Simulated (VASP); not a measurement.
# CuO in VASP: further runs

The runs below take CuO through single point, with PBE.

All numbers are computed with VASP 6.6.1; they aren't measurements. Logs are shortened: lines on timing, memory, paths and dates and some standing lists are left out, and cuts for length are marked.

### 1 The cell of the first run

The typed cell holds 4 atoms: a = 2.949 Å, b = 2.949 Å, c = 5.151 Å, α = 90.01°, β = 90.01°, γ = 89.85°.

### 2 Single point, PBE

File INCAR:

```
ALGO = Normal
EDIFF = 1E-6
ENCUT = 520
GGA = PE
ISIF = 2
ISMEAR = 0
LASPH = T
LCHARG = F
LREAL = F
LWAVE = F
NBANDS = 25
NELM = 80
PREC = Accurate
SIGMA = 0.1
```

File KPOINTS:

```
k-points
0
Gamma
  16 16 8
```

File POSCAR:

```
CuO
1.0
    2.0814198400     -2.0824190007      0.1629647970
    2.0814198400      2.0824190007      0.1629647970
   -0.4035310936      0.0000000000      5.1352739944
Cu O
2 2
Direct
    0.0000000000      0.5000000000      0.0000000000
    0.5000000000      0.0000000000      0.5000000000
    0.5000828542      0.4999171458      0.2500000000
    0.4999171458      0.5000828542      0.7500000000
```

Potentials or basis: VASP PAW PBE potentials, release 64 (Cu, O).

The run is started by

```console
> cat potpaw_PBE.64/Cu/POTCAR potpaw_PBE.64/O/POTCAR > POTCAR
> mpirun -np 1 vasp_std > vasp.out
```

OUTCAR:

```text
EDIFF = 1E-6
   ENCUT = 520
   GGA = PE
   ISIF = 2
   ISMEAR = 0
   LASPH = T
   LREAL = F
   NELM = 80
   PREC = Accurate

 ion  position               nearest neighbor table
   1  0.000  0.500  0.000-   3 1.96   4 1.96   4 1.96   3 1.96
   2  0.500  0.000  0.500-   4 1.96   3 1.96   4 1.96   3 1.96
   3  0.500  0.500  0.250-   2 1.96   1 1.96   2 1.96   1 1.96
   4  0.500  0.500  0.750-   1 1.96   2 1.96   2 1.96   1 1.96

  LATTYP: Found a base centered monoclinic cell.
 ALAT       =     4.1755795169
 B/A-ratio  =     0.9974275390
 C/A-ratio  =     1.2336262212
 COS(beta)  =    -0.0002834871

  Lattice vectors:

 A1 = (   2.0814198400,  -2.0824190007,   0.1629647970)
 A2 = (   2.0814198400,   2.0824190007,   0.1629647970)
 A3 = (  -0.4035310936,   0.0000000000,   5.1352739944)

Analysis of symmetry for initial positions (statically):
=====================================================================
 Subroutine PRICEL returns:
 Original cell was already a primitive cell.

 Routine SETGRP: Setting up the symmetry group for a
 base centered monoclinic supercell.

 Subroutine GETGRP returns: Found  4 space group operations
 (whereof  2 operations were pure point group operations)
 out of a pool of  4 trial point group operations.

The static configuration has the point symmetry S_2 .
 The point group associated with its full space group is C_2h.

Analysis of symmetry for dynamics (positions and initial velocities):
=====================================================================
 Subroutine PRICEL returns:
 Original cell was already a primitive cell.

 Routine SETGRP: Setting up the symmetry group for a
 base centered monoclinic supercell.

 Subroutine GETGRP returns: Found  4 space group operations
 (whereof  2 operations were pure point group operations)
 out of a pool of  4 trial point group operations.

The dynamic configuration has the point symmetry S_2 .
 The point group associated with its full space group is C_2h.

 Subroutine INISYM returns: Found  4 space group operations
 (whereof  2 operations are pure point group operations),
 and found     1 'primitive' translations

----------------------------------------------------------------------------------------

                                     Primitive cell

  volume of cell :      44.7904

  direct lattice vectors                    reciprocal lattice vectors
     2.081419840 -2.082419001  0.162964797     0.238751731 -0.240105377  0.018761170
     2.081419840  2.082419001  0.162964797     0.238751731  0.240105377  0.018761170
    -0.403531094  0.000000000  5.135273994    -0.015153282  0.000000000  0.193540828

  length of vectors
     2.948785338  2.948785338  5.151104381     0.339123816  0.339123816  0.194133135

  position of ions in fractional coordinates (direct lattice)
     1.000000000  0.500000000  0.000000000
     0.500000000  1.000000000  0.500000000
     0.500082854  0.499917146  0.250000000
     0.499917146  0.500082854  0.750000000

  ion indices of the primitive-cell ions
   primitive index   ion index
                 1           1
                 2           2
                 3           3
                 4           4

----------------------------------------------------------------------------------------

 KPOINTS: k-points

Automatic generation of k-mesh.
 Grid dimensions read from file:
 generate k-points for:   16   16    8

 Generating k-lattice:

  Cartesian coordinates                     Fractional coordinates (reciprocal lattice)
     0.014921983 -0.015006586  0.001172573     0.062500000 -0.000000000  0.000000000
     0.014921983  0.015006586  0.001172573    -0.000000000  0.062500000  0.000000000
    -0.001894160  0.000000000  0.024192603     0.000000000  0.000000000  0.125000000

  Length of vectors
     0.021195239  0.021195239  0.024266642

  Shift w.r.t. Gamma in fractional coordinates (k-lattice)
     0.000000000  0.000000000  0.000000000

 Subroutine IBZKPT returns following result:
 ===========================================

 Found    554 irreducible k-points:

 Following reciprocal coordinates:
            Coordinates               Weight
  0.000000  0.000000  0.000000      1.000000
  0.062500 -0.000000  0.000000      4.000000
  0.125000 -0.000000  0.000000      4.000000
  0.187500  0.000000  0.000000      4.000000
  0.250000 -0.000000  0.000000      4.000000
  0.312500  0.000000 -0.000000      4.000000
[... 16 lines left out ...]
 -0.125000  0.062500 -0.000000      4.000000
 -0.062500  0.062500  0.000000      2.000000
 [... further k-points ...]
   k-points           NKPTS =    554   k-points in BZ     NKDIM =    554   number of bands    NBANDS=     25
   number of dos      NEDOS =    301   number of ions     NIONS =      4
   total plane-waves  NPLWV =  23040
   dimension x,y,z NGX =    24 NGY =   24 NGZ =   40
   dimension x,y,z NGXF=    48 NGYF=   48 NGZF=   80
   ions per type =               2   2
   NGX,Y,Z   is equivalent  to a cutoff of  13.53, 13.53, 12.91 a.u.
   NGXF,Y,Z  is equivalent  to a cutoff of  27.06, 27.06, 25.82 a.u.
 SYSTEM =  unknown system
   PREC   = accura    normal or accurate (medium, high low for compatibility)
   ISTART =      0    job   : 0-new  1-cont  2-samecut
   ICHARG =      2    charge: 1-file 2-atom 10-const
   ISPIN  =      1    spin polarized calculation?
   LNONCOLLINEAR =      F non collinear calculations
   LSORBIT =      F    spin-orbit coupling
   LASPH  =      T    aspherical Exc in radial PAW
   ENCUT  =  520.0 eV  38.22 Ry    6.18 a.u.   5.48  5.48  9.58*2*pi/ulx,y,z
   NELM   =     80;   NELMIN=  2; NELMDL= -5     # of ELM steps
   EDIFF  = 0.1E-05   stopping-criterion for ELM
   LREAL  =      F    real-space projection
   EDIFFG = 0.1E-04   stopping-criterion for IOM
   NSW    =      0    number of steps for IOM
   IBRION =     -1    ionic relax: 0-MD 1-quasi-New 2-CG
   NFREE  =      0    steps in history (QN), initial steepest desc. (CG)
   ISIF   =      2    stress and relaxation
   ISYM   =      2    0-nonsym 1-usesym 2-fastsym
   POTIM  = 0.5000    time-step for ionic-motion
   TEBEG  =    0.0;   TEEND  =   0.0 temperature during run
   PSTRESS=    0.0 pullay stress
   NELECT =      34.0000    total number of electrons
   NUPDOWN=      -1.0000    fix difference up-down
   EMIN   =  10.00;   EMAX   =-10.00  energy-range for DOS
   EFERMI =   0.00;   METHOD = LEGACY
   ISMEAR =     0;   SIGMA  =   0.10  broadening in eV -4-tet -1-fermi 0-gaus
   EFERMI_NEDOS =   21; number of points for ismear=-14 and -15
   IALGO  =     38    algorithm
   IMIX   =      4    mixing-type and parameters
     AMIX     =   0.40;   BMIX     =  1.00
     AMIX_MAG =   1.60;   BMIX_MAG =  1.00
  volume/ion in A,a.u.               =      11.20        75.57
  Fermi-wavevector in a.u.,A,eV,Ry     =   1.493388  2.822095 30.343829  2.230209
  Thomas-Fermi vector in A             =   2.605795
   LORBIT       =      0    0 simple, 1 ext, 2 COOP (PROOUT), +10 PAW based schemes
   GGA     = PE    functional components
   LHFCALC =     F    Hartree Fock is set to
   AEXX    =    0.0000 exact exchange contribution
   IVDW    =     0    specifies the selected vdW correction
   LEPSILON=     F    determine dielectric tensor
   LRPA    =     F    only Hartree local field effects (RPA)
 non-spin polarized calculation
 Gauss-broadening in eV      SIGMA  =   0.10
  energy-cutoff  :      520.00
  volume of cell :       44.79
 maximum number of plane-waves:      1236
 NGX is ok and might be reduce to    24

 number of electron      34.0000018 magnetization

 Free energy of the ion-electron system (eV)
  ---------------------------------------------------
  ext. energy  EPLUGINS =         0.00000000
  ---------------------------------------------------
  free energy    TOTEN  =       -19.73617738 eV

  energy without entropy =      -19.72413101  energy(sigma->0) =      -19.73015420

 E-fermi :   4.7765     XC(G=0): -11.2570

 val. band max:        4.7716345999   @ k =   0.1875   0.1250   0.1250
 cond. band min:       4.7774526965   @ k =  -0.1250   0.1250   0.2500
 fundamental gap:      0.0058180966
 Fermi energy:         4.7764740281

 k-point     1 :       0.0000    0.0000    0.0000
  band No.  band energies     occupation
      1     -14.9483      2.00000
      2     -13.6547      2.00000
      3      -3.2351      2.00000
      4      -0.6014      2.00000
      5      -0.5961      2.00000
      6       1.0876      2.00000
[... 17 lines left out ...]
     24      19.1798      0.00000
     25      19.4821      0.00000

 k-point     2 :       0.0625   -0.0000    0.0000
  band No.  band energies     occupation
      1     -14.9284      2.00000
      2     -13.6487      2.00000
      3      -3.1994      2.00000
      4      -0.6176      2.00000
      5      -0.5883      2.00000
      6       0.8349      2.00000
[... 17 lines left out ...]
     24      19.2427      0.00000
     25      19.5074      0.00000

 k-point     3 :       0.1250   -0.0000    0.0000
  band No.  band energies     occupation
      1     -14.8707      2.00000
      2     -13.6313      2.00000
      3      -3.0962      2.00000
      4      -0.6650      2.00000
      5      -0.5590      2.00000
      6       0.3066      2.00000
[... 17 lines left out ...]
     24      19.4135      0.00000
     25      19.5491      0.00000

 k-point     4 :       0.1875    0.0000    0.0000
  band No.  band energies     occupation
      1     -14.7821      2.00000
      2     -13.6054      2.00000
      3      -2.9366      2.00000
      4      -0.7214      2.00000
      5      -0.5143      2.00000
      6      -0.3026      2.00000
[... 17 lines left out ...]
     24      19.5024      0.00000
     25      19.5965      0.00000
[... 477 lines left out ...]
 k-point    22 :      -0.1875    0.0625    0.0000
  band No.  band energies     occupation
      1     -14.7625      2.00000
      2     -13.5998      2.00000
      3      -2.9005      2.00000
      4      -0.7126      2.00000
      5      -0.5288      2.00000
      6      -0.3001      2.00000
[... 17 lines left out ...]
     24      18.7828      0.00000
     25      19.5692      0.00000

 k-point    23 :      -0.1250    0.0625   -0.0000
  band No.  band energies     occupation
      1     -14.8507      2.00000
      2     -13.6254      2.00000
      3      -3.0603      2.00000
      4      -0.6581      2.00000
      5      -0.5733      2.00000
      6       0.2953      2.00000
[... 17 lines left out ...]
     24      18.8592      0.00000
     25      19.5918      0.00000

 k-point    24 :      -0.0625    0.0625    0.0000
  band No.  band energies     occupation
      1     -14.9084      2.00000
      2     -13.6426      2.00000
      3      -3.1637      2.00000
      4      -0.6176      2.00000
      5      -0.5965      2.00000
      6       0.7468      2.00000
[... 17 lines left out ...]
     24      19.3715      0.00000
     25      19.4824      0.00000

 [... further k-points ...]

------------------------ aborting loop because EDIFF is reached ----------------------------------------

  FORCE on cell =-STRESS in cart. coord.  units (eV):
  Direction    XX          YY          ZZ          XY          YZ          ZX
  --------------------------------------------------------------------------------------
  -------------------------------------------------------------------------------------
  Total        0.1547820      0.1641025      0.2696222      0.0000000      0.0000000     -0.0085300
  in kB        5.5366348      5.8700317      9.6445305      0.0000000      0.0000000     -0.3051236
  external PRESSURE =       7.0170656 kB  Pullay stress =       0.0000000 kB

 VOLUME and BASIS-vectors are now :
 -----------------------------------------------------------------------------
  energy-cutoff  :      520.00
  volume of cell :       44.79
      direct lattice vectors                 reciprocal lattice vectors
     2.081419840 -2.082419001  0.162964797     0.238751731 -0.240105377  0.018761170
     2.081419840  2.082419001  0.162964797     0.238751731  0.240105377  0.018761170
    -0.403531094  0.000000000  5.135273994    -0.015153282  0.000000000  0.193540828

 POSITION                                       TOTAL-FORCE (eV/Angst)
 -----------------------------------------------------------------------------------
      1.04071      1.04121      0.08148        -0.000000     -0.000000      0.000000
      0.83894     -1.04121      2.64912        -0.000000     -0.000000      0.000000
      1.98054     -0.00035      1.44678         0.000000      0.000163      0.000000
      1.77877      0.00035      4.01442        -0.000000     -0.000163     -0.000000
 -----------------------------------------------------------------------------------
    total drift:                                0.000000     -0.000000     -0.000000

  FREE ENERGIE OF THE ION-ELECTRON SYSTEM (eV)
  ---------------------------------------------------
  free  energy   TOTEN  =       -19.7361773801 eV

  energy  without entropy=      -19.7241310125  energy(sigma->0) =      -19.73015420
```

It took 7.8 min on 1 thread of Intel Xeon Platinum 8259CL at 2.50GHz (Skylake/Cascade Lake), shared host; peak memory 0.57 GiB.

Results:

| Item | Value |
| --- | --- |
| Free energy | -19.7362 eV |
| Pressure | 0.7 GPa |
| Band gap on the k mesh | zero (bands 17 and 18 overlap by 1.18 eV) |

Caveat: semilocal functionals often make such compounds metallic where correlation or magnetic order opens a gap, which also shifts bond lengths. With open d or f shells a metallic result of PBE can be an artefact of self-interaction; +U or a hybrid may open a gap.

[end of part 1 of 2]
